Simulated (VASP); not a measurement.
# AlB17N17 (a cell with a defect) in VASP: notebook

Aim: see how the results for AlB17N17 (a cell with a defect) move with the level of theory and the settings. Levels: PBE, LDA. Tasks: single point.

All numbers are computed with VASP 6.6.1; they aren't measurements. Logs are shortened: lines on timing, memory, paths and dates and some standing lists are left out, and cuts for length are marked.

## Step 1: The cell of the first run

The cell holds a defect, 35 atoms: a = 7.465 Å, b = 7.465 Å, c = 6.495 Å, α = 90.00°, β = 90.00°, γ = 120.00°.

## Step 2: Single point, PBE

File INCAR:

```
  PREC = Accurate
  ENCUT = 520
  EDIFF = 1E-6
  ISMEAR = -1
  SIGMA = 0.01
  LREAL = Auto
  LASPH = True
  NELM = 120
  ALGO = Normal
  ISIF = 2
  LWAVE = False
  LCHARG = False
  GGA = PE
  NELECT = 136.0
  NBANDS = 92
  GGA_COMPAT = False
```

File KPOINTS:

```
Automatic mesh
0
Gamma
  1 1 1
  0.25 0.25 0.25
```

File POSCAR:

```
AlB17N17
1.0
    7.4650312800      0.0000000000      0.0000000000
   -3.7325156400      6.4649067300      0.0000000000
    0.0000000000      0.0000000000      6.4954828800
B N Al
17 17 1
Direct
    0.0961069654      0.2046645149      0.2386872583
    0.2214985962      0.1149725790      0.7800405441
    0.1028934115      0.5419335725      0.2160923254
    0.2064690826      0.4436300661      0.7420359793
    0.0970824839      0.8711740533      0.2385844176
    0.2112668616      0.7676548491      0.8061283659
    0.4265010672      0.1977279879      0.2400138725
    0.5456641225      0.0991191407      0.7992534344
    0.4276600006      0.5418000826      0.2516003860
    0.4290851318      0.8693905782      0.2432102477
    0.5325657594      0.7697492335      0.7352343295
    0.7597529528      0.1978184765      0.2174588135
    0.8816625526      0.1103793187      0.7449216770
    0.7651902929      0.5419244463      0.2195611976
    0.9017273372      0.4045951642      0.9052895849
    0.7622355994      0.8716356222      0.2454793630
    0.9082527369      0.8356910974      0.7623173044
    0.1042717648      0.2178048437      0.7449924955
    0.2070977405      0.0939045257      0.2413384854
    0.0951504157      0.5457026911      0.8124894019
    0.2071347756      0.4272929395      0.2358759200
    0.1037109714      0.8841191743      0.8002074820
    0.2062445651      0.7594296724      0.2425003697
    0.5408384130      0.0930347529      0.2382872880
    0.4174954180      0.5614487806      0.6804564159
    0.5443822521      0.4259000346      0.2841065143
    0.4316719189      0.8788692919      0.7952580425
    0.5408735970      0.7603899337      0.2418289801
    0.7701330155      0.2126756127      0.8016266221
    0.8740346273      0.0947368656      0.2412410330
    0.4428174166      0.2148649715      0.7789713395
    0.8719389599      0.4259391690      0.1506874882
    0.7598459246      0.8803825388      0.7201247523
    0.8728639641      0.7586261032      0.2367021865
    0.5140557040      0.4063002159      0.5835578463
```

Potentials or basis: VASP PAW PBE potentials, release 64 (B, N, Al).

On the command line:

```console
cat potpaw_PBE.64/B/POTCAR potpaw_PBE.64/N/POTCAR potpaw_PBE.64/Al/POTCAR > POTCAR
mpirun -np 1 vasp_std > vasp.out
```

OUTCAR:

```text
PREC = Accurate
   ENCUT = 520
   EDIFF = 1E-6
   ISMEAR = -1
   LREAL = Auto
   LASPH = True
   NELM = 120
   ISIF = 2
   GGA = PE
   NELECT = 136.0

 ion  position               nearest neighbor table
   1  0.096  0.205  0.239-  19 1.43  30 1.44  21 1.44
   2  0.221  0.115  0.780-  31 1.43  18 1.44  22 1.50  35 2.53
   3  0.103  0.542  0.216-  23 1.42  21 1.42  32 1.55
   4  0.206  0.444  0.742-  25 1.42  20 1.45  18 1.46  35 2.66
   5  0.097  0.871  0.239-  23 1.43  19 1.44  34 1.45
   6  0.211  0.768  0.806-  27 1.43  20 1.44  22 1.45
   7  0.427  0.198  0.240-  24 1.42  19 1.42  26 1.50  35 2.61
   8  0.546  0.099  0.799-  31 1.42  27 1.42  29 1.45
   9  0.428  0.542  0.252-  28 1.41  21 1.43  26 1.52  35 2.60
  10  0.429  0.869  0.243-  28 1.43  23 1.44  24 1.45
  11  0.533  0.770  0.735-  25 1.40  27 1.41  33 1.47
  12  0.760  0.198  0.217-  30 1.41  24 1.42  32 1.54
  13  0.882  0.110  0.745-  29 1.43  18 1.44  33 1.50  17 2.16
  14  0.765  0.542  0.220-  34 1.41  26 1.49  32 1.51
  15  0.902  0.405  0.905-  20 1.43  29 1.44  32 1.63
  16  0.762  0.872  0.245-  28 1.43  30 1.44  34 1.45
  17  0.908  0.836  0.762-  33 1.34  22 1.34  13 2.16
  18  0.104  0.218  0.745-  13 1.44   2 1.44   4 1.46
  19  0.207  0.094  0.241-   7 1.42   1 1.43   5 1.44
  20  0.095  0.546  0.812-  15 1.43   6 1.44   4 1.45
  21  0.207  0.427  0.236-   3 1.42   9 1.43   1 1.44
  22  0.104  0.884  0.800-  17 1.34   6 1.45   2 1.50
  23  0.206  0.759  0.243-   3 1.42   5 1.43  10 1.44
  24  0.541  0.093  0.238-   7 1.42  12 1.42  10 1.45
  25  0.417  0.561  0.680-  11 1.40   4 1.42  35 1.76
  26  0.544  0.426  0.284-  14 1.49   7 1.50   9 1.52  35 1.96
  27  0.432  0.879  0.795-  11 1.41   8 1.42   6 1.43
  28  0.541  0.760  0.242-   9 1.41  10 1.43  16 1.43
  29  0.770  0.213  0.802-  13 1.43  15 1.44   8 1.45
  30  0.874  0.095  0.241-  12 1.41   1 1.44  16 1.44
  31  0.443  0.215  0.779-   8 1.42   2 1.43  35 1.78
  32  0.872  0.426  0.151-  14 1.51  12 1.54   3 1.55  15 1.63
  33  0.760  0.880  0.720-  17 1.34  11 1.47  13 1.50
  34  0.873  0.759  0.237-  14 1.41  16 1.45   5 1.45
  35  0.514  0.406  0.584-  25 1.76  31 1.78  26 1.96   2 2.53   9 2.60   7 2.61   4 2.66

  LATTYP: Found a hexagonal cell.
 ALAT       =     7.4650312800
 C/A-ratio  =     0.8701213212

  Lattice vectors:

 A1 = (   7.4650312800,   0.0000000000,   0.0000000000)
 A2 = (  -3.7325156400,   6.4649067300,   0.0000000000)
 A3 = (   0.0000000000,   0.0000000000,   6.4954828800)

Analysis of symmetry for initial positions (statically):
=====================================================================
 Subroutine PRICEL returns:
 Original cell was already a primitive cell.

 Routine SETGRP: Setting up the symmetry group for a
 hexagonal supercell.

 Subroutine GETGRP returns: Found  1 space group operations
 (whereof  1 operations were pure point group operations)
 out of a pool of 24 trial point group operations.

The static configuration has the point symmetry C_1 .

Analysis of symmetry for dynamics (positions and initial velocities):
=====================================================================
 Subroutine PRICEL returns:
 Original cell was already a primitive cell.

 Routine SETGRP: Setting up the symmetry group for a
 hexagonal supercell.

 Subroutine GETGRP returns: Found  1 space group operations
 (whereof  1 operations were pure point group operations)
 out of a pool of 24 trial point group operations.

The dynamic configuration has the point symmetry C_1 .

 Subroutine INISYM returns: Found  1 space group operations
 (whereof  1 operations are pure point group operations),
 and found     1 'primitive' translations

----------------------------------------------------------------------------------------

                                     Primitive cell

  volume of cell :     313.4768

  direct lattice vectors                    reciprocal lattice vectors
     7.465031280  0.000000000  0.000000000     0.133957912  0.077340636  0.000000000
    -3.732515640  6.464906730  0.000000000     0.000000000  0.154681273  0.000000000
     0.000000000  0.000000000  6.495482880     0.000000000  0.000000000  0.153953142

  length of vectors
     7.465031280  7.465031281  6.495482880     0.154681273  0.154681273  0.153953142

  position of ions in fractional coordinates (direct lattice)
     0.096106965  0.204664515  0.238687258
     0.221498596  0.114972579  0.780040544
     0.102893411  0.541933572  0.216092325
     0.206469083  0.443630066  0.742035979
     0.097082484  0.871174053  0.238584418
     0.211266862  0.767654849  0.806128366
[... 27 lines left out ...]
     0.872863964  0.758626103  0.236702186
     0.514055704  0.406300216  0.583557846

  ion indices of the primitive-cell ions
   primitive index   ion index
                 1           1
                 2           2
                 3           3
                 4           4
                 5           5
                 6           6
[... 27 lines left out ...]
                34          34
                35          35

----------------------------------------------------------------------------------------

 KPOINTS: Automatic mesh

Automatic generation of k-mesh.
 Grid dimensions read from file:
 generate k-points for:    1    1    1

 Generating k-lattice:

  Cartesian coordinates                     Fractional coordinates (reciprocal lattice)
     0.133957912  0.077340636  0.000000000     1.000000000  0.000000000  0.000000000
     0.000000000  0.154681273  0.000000000     0.000000000  1.000000000  0.000000000
     0.000000000  0.000000000  0.153953142     0.000000000  0.000000000  1.000000000

  Length of vectors
     0.154681273  0.154681273  0.153953142

  Shift w.r.t. Gamma in fractional coordinates (k-lattice)
     0.250000000  0.250000000  0.250000000

 Subroutine IBZKPT returns following result:
 ===========================================

 Found      6 irreducible k-points:

 Following reciprocal coordinates:
            Coordinates               Weight
  0.250000  0.250000  0.250000      2.000000
 -0.250000  0.500000  0.250000      2.000000
  0.500000  0.250000  0.250000      2.000000
 -0.250000 -0.250000  0.250000      2.000000
  0.250000  0.500000  0.250000      2.000000
  0.500000 -0.250000  0.250000      2.000000
   k-points           NKPTS =      6   k-points in BZ     NKDIM =      6   number of bands    NBANDS=     92
   number of dos      NEDOS =    301   number of ions     NIONS =     35
   total plane-waves  NPLWV = 150528
   dimension x,y,z NGX =    56 NGY =   56 NGZ =   48
   dimension x,y,z NGXF=   112 NGYF=  112 NGZF=   96
   ions per type =              17  17   1
   NGX,Y,Z   is equivalent  to a cutoff of  12.47, 12.47, 12.29 a.u.
   NGXF,Y,Z  is equivalent  to a cutoff of  24.94, 24.94, 24.57 a.u.
 SYSTEM =  unknown system
   PREC   = accura    normal or accurate (medium, high low for compatibility)
   ISTART =      0    job   : 0-new  1-cont  2-samecut
   ICHARG =      2    charge: 1-file 2-atom 10-const
   ISPIN  =      1    spin polarized calculation?
   LNONCOLLINEAR =      F non collinear calculations
   LSORBIT =      F    spin-orbit coupling
   LASPH  =      T    aspherical Exc in radial PAW
   ENCUT  =  520.0 eV  38.22 Ry    6.18 a.u.  13.88 13.88 12.08*2*pi/ulx,y,z
   NELM   =    120;   NELMIN=  2; NELMDL= -5     # of ELM steps
   EDIFF  = 0.1E-05   stopping-criterion for ELM
   LREAL  =      T    real-space projection
   EDIFFG = 0.1E-04   stopping-criterion for IOM
   NSW    =      0    number of steps for IOM
   IBRION =     -1    ionic relax: 0-MD 1-quasi-New 2-CG
   NFREE  =      0    steps in history (QN), initial steepest desc. (CG)
   ISIF   =      2    stress and relaxation
   ISYM   =      2    0-nonsym 1-usesym 2-fastsym
   POTIM  = 0.5000    time-step for ionic-motion
   TEBEG  =    0.0;   TEEND  =   0.0 temperature during run
   PSTRESS=    0.0 pullay stress
   NELECT =     136.0000    total number of electrons
   NUPDOWN=      -1.0000    fix difference up-down
   EMIN   =  10.00;   EMAX   =-10.00  energy-range for DOS
   EFERMI =   0.00;   METHOD = LEGACY
   ISMEAR =    -1;   SIGMA  =   0.01  broadening in eV -4-tet -1-fermi 0-gaus
   EFERMI_NEDOS =   21; number of points for ismear=-14 and -15
   IALGO  =     38    algorithm
   IMIX   =      4    mixing-type and parameters
     AMIX     =   0.40;   BMIX     =  1.00
     AMIX_MAG =   1.60;   BMIX_MAG =  1.00
  volume/ion in A,a.u.               =       8.96        60.44
  Fermi-wavevector in a.u.,A,eV,Ry     =   1.239327  2.341989 20.897626  1.535932
  Thomas-Fermi vector in A             =   2.373815
   LORBIT       =      0    0 simple, 1 ext, 2 COOP (PROOUT), +10 PAW based schemes
   GGA     = PE    functional components
   LHFCALC =     F    Hartree Fock is set to
   AEXX    =    0.0000 exact exchange contribution
   IVDW    =     0    specifies the selected vdW correction
   LEPSILON=     F    determine dielectric tensor
   LRPA    =     F    only Hartree local field effects (RPA)
 non-spin polarized calculation
  energy-cutoff  :      520.00
  volume of cell :      313.48
 maximum number of plane-waves:      8452
   NGX = 27   NGY = 27   NGZ = 25

 number of electron     135.9999997 magnetization

 Free energy of the ion-electron system (eV)
  ---------------------------------------------------
  ext. energy  EPLUGINS =         0.00000000
  ---------------------------------------------------
  free energy    TOTEN  =      -308.79608737 eV

  energy without entropy =     -308.79608737  energy(sigma->0) =     -308.79608737

 E-fermi :   3.0830     XC(G=0): -10.0161

 val. band max:        2.7635079740   @ k =  -0.2500   0.5000   0.2500
 cond. band min:       5.1645413252   @ k =   0.5000  -0.2500   0.2500
 fundamental gap:      2.4010333511
 Fermi energy:         3.0829511416

 k-point     1 :       0.2500    0.2500    0.2500
  band No.  band energies     occupation
      1     -15.1079      2.00000
      2     -14.6778      2.00000
      3     -14.4769      2.00000
      4     -14.1646      2.00000
      5     -13.9601      2.00000
      6     -13.6423      2.00000
[... 72 lines left out ...]
     79       9.0257      0.00000
[... 414 lines left out ...]
     79       8.8910      0.00000
     80       9.1910      0.00000
 [bands above 80 left out]

------------------------ aborting loop because EDIFF is reached ----------------------------------------

  FORCE on cell =-STRESS in cart. coord.  units (eV):
  Direction    XX          YY          ZZ          XY          YZ          ZX
  --------------------------------------------------------------------------------------
  -------------------------------------------------------------------------------------
  Total        0.1986343      2.8366358    -20.6564068     -3.9441470      0.1101310     -0.8838491
  in kB        1.0152182     14.4980245   -105.5747406    -20.1585056      0.5628788     -4.5173461
  external PRESSURE =     -30.0204993 kB  Pullay stress =       0.0000000 kB

 VOLUME and BASIS-vectors are now :
 -----------------------------------------------------------------------------
  energy-cutoff  :      520.00
  volume of cell :      313.48
      direct lattice vectors                 reciprocal lattice vectors
     7.465031280  0.000000000  0.000000000     0.133957912  0.077340636  0.000000000
    -3.732515640  6.464906730  0.000000000     0.000000000  0.154681273  0.000000000
     0.000000000  0.000000000  6.495482880     0.000000000  0.000000000  0.153953142

 POSITION                                       TOTAL-FORCE (eV/Angst)
 -----------------------------------------------------------------------------------
     -0.04647      1.32314      1.55039        -0.178666      0.103188      0.042315
      1.22436      0.74329      5.06674         0.163940     -0.097141     -0.077058
     -1.25467      3.50355      1.40362        -0.167237      0.021649     -0.078589
     -0.11456      2.86803      4.81988         0.206556     -0.039338     -0.131335
     -2.52695      5.63206      1.54972        -0.157882      0.070817     -0.001233
     -1.28817      4.96282      5.23619         0.072347     -0.059372     -0.021512
[... 27 lines left out ...]
      3.68437      4.90445      1.53750         0.203163     -0.076909     -0.015531
      2.32092      2.62669      3.79049         0.049507     -0.063636      0.000160
 -----------------------------------------------------------------------------------
    total drift:                                0.008222     -0.000263     -0.000556

  FREE ENERGIE OF THE ION-ELECTRON SYSTEM (eV)
  ---------------------------------------------------
  free  energy   TOTEN  =      -308.7960873712 eV

  energy  without entropy=     -308.7960873712  energy(sigma->0) =     -308.79608737
```

It took 6.9 min on 1 thread of Intel Xeon 8481C, shared host; peak memory 0.43 GiB.

What came out:

```yaml
Free_energy: -308.7961 eV
Largest_force: 0.291 eV/Å
```

Forces in eV/Å, atoms in the order of the input:
```
B   -0.179  0.103  0.042
B    0.164 -0.097 -0.077
B   -0.167  0.022 -0.079
B    0.207 -0.039 -0.131
B   -0.158  0.071 -0.001
B    0.072 -0.059 -0.022
B   -0.120  0.086  0.063
B   -0.042 -0.147 -0.035
B   -0.145  0.058 -0.101
B   -0.136  0.079  0.066
B    0.139 -0.105 -0.049
B   -0.097  0.059 -0.069
B    0.078 -0.005 -0.031
B   -0.073  0.026  0.067
B    0.084  0.049  0.007
B   -0.177  0.160  0.000
B    0.079 -0.001 -0.016
N   -0.154  0.052 -0.001
N    0.224 -0.134  0.101
N   -0.129  0.041  0.136
N    0.216 -0.072  0.027
N   -0.101 -0.010 -0.051
N    0.119 -0.091  0.033
N    0.127 -0.071  0.032
N   -0.149  0.185  0.078
N    0.073 -0.108 -0.050
N   -0.153  0.144 -0.059
N    0.196 -0.109  0.008
N   -0.135  0.127  0.224
N    0.133 -0.191 -0.001
N   -0.110 -0.017 -0.129
N    0.116  0.005 -0.042
N   -0.055  0.131  0.073
N    0.203 -0.077 -0.016
Al   0.050 -0.064  0.000
```

Levels at points of the mesh, in eV from the Fermi level:
```tsv
k point	band 64	band 65	band 66	band 67	band 68	band 69	band 70	band 71	band 72	band 73
(0.25, 0.25, 0.25)	-1.37	-1.09	-0.86	-0.50	-0.35	2.25	3.31	3.74	4.15	4.30
```

Caveat: the cell carries a net charge on a neutralising background, which shifts energy and pressure; the cell is charged against a uniform background, so pressure and absolute levels hang on convention.

## Step 3: Single point, LDA

INCAR, as its differences from that of step 2:

```diff
@@ -12,5 +12,5 @@
   LCHARG = False
-  GGA = PE
+  GGA = CA
+  NBANDS = 92
   NELECT = 136.0
-  NBANDS = 92
   GGA_COMPAT = False
```

KPOINTS is that of step 2.

File POSCAR:

```
AlB17N17
1.0
    7.4650312800      0.0000000000      0.0000000000
   -3.7325156400      6.4649067300      0.0000000000
    0.0000000000      0.0000000000      6.4954828800
B N Al
17 17 1
Direct
    0.1090429800      0.1979817500      0.2502448400
    0.2273240600      0.1383190500      0.7508774000
    0.1096198700      0.5307568900      0.2431900000
    0.2253164500      0.4766488500      0.7628862100
    0.1098416700      0.8634630200      0.2477592900
    0.2247166500      0.8064820800      0.7700184600
    0.4412117300      0.1940234100      0.2637841300
    0.5543719400      0.1364266400      0.7530520000
    0.4408556700      0.5328018200      0.2615250200
    0.4429722500      0.8639477800      0.2399118000
    0.5581536800      0.8086364500      0.7441243200
    0.7769281100      0.1979490100      0.2477340700
    0.8922387500      0.1401145800      0.7587299800
    0.7799004600      0.5318892600      0.2668736500
    0.8938094600      0.4755030400      0.7672760200
    0.7764279000      0.8647644300      0.2474291600
    0.8938472600      0.8087301600      0.7468827200
    0.1210960200      0.2526394400      0.7607593800
    0.2201995700      0.0870253600      0.2526687300
    0.1145249000      0.5844613700      0.7894939200
    0.2203082500      0.4204770000      0.2501295300
    0.1182450000      0.9214563500      0.7593347400
    0.2205938200      0.7540721000      0.2410584000
    0.5535614000      0.0876362200      0.2468279700
    0.4394472400      0.5896502400      0.7144943200
    0.5524438500      0.4196367000      0.3086069100
    0.4464755500      0.9196803400      0.7603632700
    0.5541218700      0.7539639500      0.2435041900
    0.7765531800      0.2512273800      0.7594820900
    0.8867652600      0.0869950300      0.2453332900
    0.7922843100      0.5879179700      0.7255036700
    0.8863499400      0.4201480800      0.2499224700
    0.7818778700      0.9183216600      0.7484634700
    0.8868410700      0.7531588300      0.2528164800
    0.5358010400      0.4243426300      0.6196061200
```

Potentials or basis: VASP PAW LDA potentials, release 64 (B, N, Al).

On the command line:

```console
cat potpaw_LDA.64/B/POTCAR potpaw_LDA.64/N/POTCAR potpaw_LDA.64/Al/POTCAR > POTCAR
mpirun -np 1 vasp_std > vasp.out
```

It took 8.2 min on 1 thread of Intel Xeon 8481C, shared host; peak memory 0.36 GiB.

Results (log left out):

```yaml
Free_energy: -337.3997 eV
Largest_force: 0.437 eV/Å
```

Forces in eV/Å, atoms in the order of the input:
```
B   -0.173  0.103 -0.014
B   -0.181 -0.207  0.097
B   -0.339 -0.116 -0.003
B    0.174 -0.058 -0.007
B   -0.331  0.280 -0.058
B    0.056 -0.047  0.037
B   -0.310  0.033  0.034
B    0.359 -0.061  0.011
B   -0.289 -0.066 -0.039
B   -0.304  0.298  0.045
B    0.217  0.044 -0.048
B   -0.286  0.157  0.013
B    0.253  0.067  0.002
B   -0.214 -0.038  0.065
B    0.341 -0.087  0.105
B   -0.103  0.205 -0.011
B    0.157 -0.018  0.003
N   -0.179 -0.182 -0.082
N    0.260 -0.064  0.017
N   -0.262 -0.006 -0.080
N    0.279 -0.087 -0.032
N    0.012 -0.063 -0.031
N    0.280 -0.060 -0.005
N    0.229 -0.205  0.021
N   -0.187 -0.072 -0.001
N    0.168 -0.034  0.041
N   -0.084  0.246 -0.020
N    0.175 -0.192  0.083
N   -0.299 -0.089  0.019
N    0.259 -0.155  0.015
N    0.093  0.228 -0.044
N    0.291 -0.029  0.011
N   -0.264  0.138  0.036
N    0.156 -0.014  0.030
Al   0.046  0.151 -0.213
```

Levels at points of the mesh, in eV from the Fermi level:
```tsv
k point	band 64	band 65	band 66	band 67	band 68	band 69	band 70	band 71	band 72	band 73
(0.25, 0.25, 0.25)	-0.78	-0.59	-0.40	-0.20	-0.11	0.24	3.60	3.82	4.68	5.03
```

Caveat: the cell carries a net charge on a neutralising background, which shifts energy and pressure; the cell is charged against a uniform background, so pressure and absolute levels hang on convention.

(Part 1 of 2 ends here.)
